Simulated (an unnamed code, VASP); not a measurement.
**Two plane-wave programs on Al3Cu**

Contents of INCAR:

```
PREC = Accurate
ENCUT = 520
EDIFF = 1E-6
ISMEAR = 0
SIGMA = 0.1
LREAL = F
LASPH = T
NELM = 80
ALGO = Normal
ISIF = 2
LWAVE = F
LCHARG = F
GGA = PS
NBANDS = 18
```

The input KPOINTS:

```
Automatic mesh
0
Gamma
  4 4 4
```

The input POSCAR:

```
Al3Cu
1.0
    3.8687943887     -0.0221393567     -0.0087373263
   -0.0221393567      3.9265649210     -0.0449389254
   -0.0087373263     -0.0449389254      3.9340516021
Al Cu
3 1
Direct
    0.0125637624      0.5008512595      0.4883486808
    0.4677572800      0.0317699440      0.5258916122
    0.5151490406      0.5124241363     -0.0170429540
    0.0135910931     -0.0192305510      0.0022093981
```

Input for the unnamed code:

```yaml
crystal:
  lattice:
    - [3.8687943887, -0.0221393567, -0.0087373263]
    - [-0.0221393567, 3.926564921, -0.0449389254]
    - [-0.0087373263, -0.0449389254, 3.9340516021]
  atoms:
    - { symbol: Al, position: [0.0125637624, 0.5008512595, 0.4883486808] }
    - { symbol: Al, position: [0.46775728, 0.031769944, 0.5258916122] }
    - { symbol: Al, position: [0.5151490406, 0.5124241363, -0.017042954] }
    - { symbol: Cu, position: [0.0135910931, -0.019230551, 0.0022093981] }
basis:
  ecutwfc: 420
kpoints:
  mp_grid: { grid: [4, 4, 4] }
hamiltonian:
  xc: pbesol
scf:
  occupations: { method: gaussian, width: 0.1 }
output:
  forces: true
  stress: true
  eigenvalues: true
```

Change from the starting cell: kmesh displaced: [4, 4, 4] Gamma-centred.

Alike in both runs: task single point; functional PBEsol; k mesh 4 × 4 × 4; occupations gaussian, width 0.1 eV; no spin polarisation.

|  | VASP | unnamed code |
| --- | --- | --- |
| version | VASP 6.6.1 | unnamed code |
| potentials or method | VASP PAW PBE potentials, release 64 (Al, Cu), cutoff 520 eV | scalar-relativistic, plane waves, PAW |
| valence electrons in the cell | 20 | 28 |

```tsv
	VASP	unnamed code	unnamed code less VASP
gap on the k mesh at the Fermi level (eV)	none	none	-
pressure (GPa)	0.0	-0.2	-0.26
traceless stress, the component that is largest in VASP (GPa)	1.36	1.36	-0.007
rms of the force components (eV/Å)	0.470	0.467	-0.0023
```

VASP's potentials were made for PBE, not for PBEsol. Atom by atom the forces differ by 0.004 eV/Å (rms over components). A gap of «none» marks a metal or a gap that the smearing closes. VASP's potentials hold 20 valence electrons a cell and the unnamed code's 28, so a difference there can come from the potentials and not from the codes.

The k mesh is coarse, so the values compare programs but aren't converged.
